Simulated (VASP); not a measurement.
CaMg, 4 atoms in the cell. It takes space group Pm (No. 6, monoclinic). Conventional cell: a = 3.890 Å, b = 5.663 Å, c = 5.684 Å, α = 90.00°, β = 90.00°, γ = 90.00°. Ca (site symmetry m) has 8 Mg at 3.42 to 3.47 Å and 6 Ca at 3.89 to 4.05 Å within 4.5 Å. Within 4.5 Å of Ca (site symmetry m) lie 8 Mg at 3.42 to 3.46 Å and 6 Ca at 3.89 to 4.05 Å. Mg (site symmetry m) has 8 Ca at 3.42 to 3.47 Å and 6 Mg at 3.89 to 4.07 Å within 4.5 Å. Mg (site symmetry m) has 8 Ca at 3.43 to 3.46 Å and 6 Mg at 3.89 to 4.07 Å within 4.5 Å. 

```yaml
Program: VASP 6.6.1
Task: single point
Functional: PBEsol
Potentials_or_basis: VASP PAW PBE potentials, release 64 (Ca_sv, Mg)
Cutoff: 520 eV
k_mesh: 4 × 6 × 4
Occupations: methfessel-paxton, width 0.1 eV
Spin: no spin polarisation
Dipole_correction: no
Further_INCAR_settings: ALGO = Normal; EDIFF = 1e-07; NBANDS = 20
```

Potentials or basis: VASP PAW PBE potentials, release 64 (Ca_sv, Mg).

The run is started by

```sh
$ cat potpaw_PBE.64/Ca_sv/POTCAR potpaw_PBE.64/Mg/POTCAR > POTCAR
$ mpirun -np 1 vasp_std > vasp.out
```

Hardware: 1 thread of Intel(R) Xeon(R) Platinum 8559C (Emerald Rapids), with other jobs on the host.

Task: How long does it take, and how much memory?

Result: Run time: 53 s on 1 thread of Intel(R) Xeon(R) Platinum 8559C (Emerald Rapids), with other jobs on the host, peak memory 0.27 GiB. Counts: scf iterations 14, k points 42.
